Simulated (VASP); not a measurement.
Here is a VASP 6.6.1 calculation.

Contents of INCAR:

```
SYSTEM = MgSi4N2
ALGO = Normal ; EDIFF = 1E-6
ENCUT = 600 ; GGA = PE
GGA_COMPAT = .False. ; ISIF = 2
ISMEAR = 0 ; LASPH = .True.
LCHARG = .True. ; LELF = .True.
LREAL = .False. ; LVHAR = .True.
LWAVE = .False. ; NBANDS = 23
NELM = 120 ; PREC = Accurate
SIGMA = 0.2
```

KPOINTS

```
k-points
0
Gamma
  5 5 5
  0 0 0
```

File POSCAR:

```
MgSi4N2
1.0
    1.6821188927      0.9711717955     10.3124696355
   -1.6821188927      0.9711717955     10.3124696355
    0.0000000000     -1.9423435911     10.3124696355
Mg Si N
1 4 2
Direct
    0.0000000000      0.0000000000      0.0000000000
    0.7553975770      0.7553975770      0.7553975770
    0.8605931309      0.8605931309      0.8605931309
    0.2446024230      0.2446024230      0.2446024230
    0.1394068691      0.1394068691      0.1394068691
    0.7030278369      0.7030278369      0.7030278369
    0.2969721631      0.2969721631      0.2969721631
```

Potentials or basis: VASP PAW PBE potentials, release 64 (Mg, Si, N).

Launch:

```sh
$ cat potpaw_PBE.64/Mg/POTCAR potpaw_PBE.64/Si/POTCAR potpaw_PBE.64/N/POTCAR > POTCAR
$ mpirun -np 1 vasp_std > vasp.out
```

**Question.** Predict the largest force.

**Answer.** 0.083 eV/Å.

**Question.** Predict the band gap on the k mesh.

**Answer.** Zero (bands 14 and 15 overlap by 2.18 eV).

Stress tensor (GPa, compression positive):
```
-0.32  0.00  0.00
 0.00 -0.32  0.00
 0.00  0.00  0.12
```

Caveat: the k points lie up to 0.43 Å⁻¹ apart, too coarse for converged energies and pressures of a metal.

The PBE single point behind this (7 atoms in its input) took 4 min (wall time) on one MPI rank of Intel Xeon 8481C. The host was shared, so the time is rough.
